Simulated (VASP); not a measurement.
# H2: single point with PBE+D3(BJ)

H2, in a box:

```
H
1.0
    10.00000    0.00000    0.00000
     0.00000   10.00000    0.00000
     0.00000    0.00000   10.00000
H
2
Direct
  0.50000 0.50000 0.45300
  0.50000 0.50000 0.54700
```

```
Program             : VASP 6.6.1
Task                : single point
Functional          : PBE
Dispersion          : D3(BJ)
Potentials or basis : VASP PAW PBE potentials, release 64 (H)
Cutoff              : 400 eV
k mesh              : 1 × 1 × 1
Occupations         : gaussian, width 0.02 eV
Spin                : no spin polarisation
```

```json
{"Largest force": "3.710 eV/Å", "Gap between the frontier levels": "9.11 eV", "Dispersion energy per atom": "-0.003 eV"}
```

Forces in eV/Å, atoms in the order of the input:
```
H    0.000  0.000  3.710
H    0.000  0.000 -3.710
```

Levels at points of the mesh, in eV from the valence-band top:
```
           k point  band 1  band 2  band 3  band 4  band 5  band 6
(0.00, 0.00, 0.00)    0.00    9.11    9.32   10.38   10.38   10.82
```

Run time: 46 s on 1 thread of Intel(R) Xeon(R) Processor (Emerald Rapids), with other jobs on the host, peak memory 0.62 GiB.
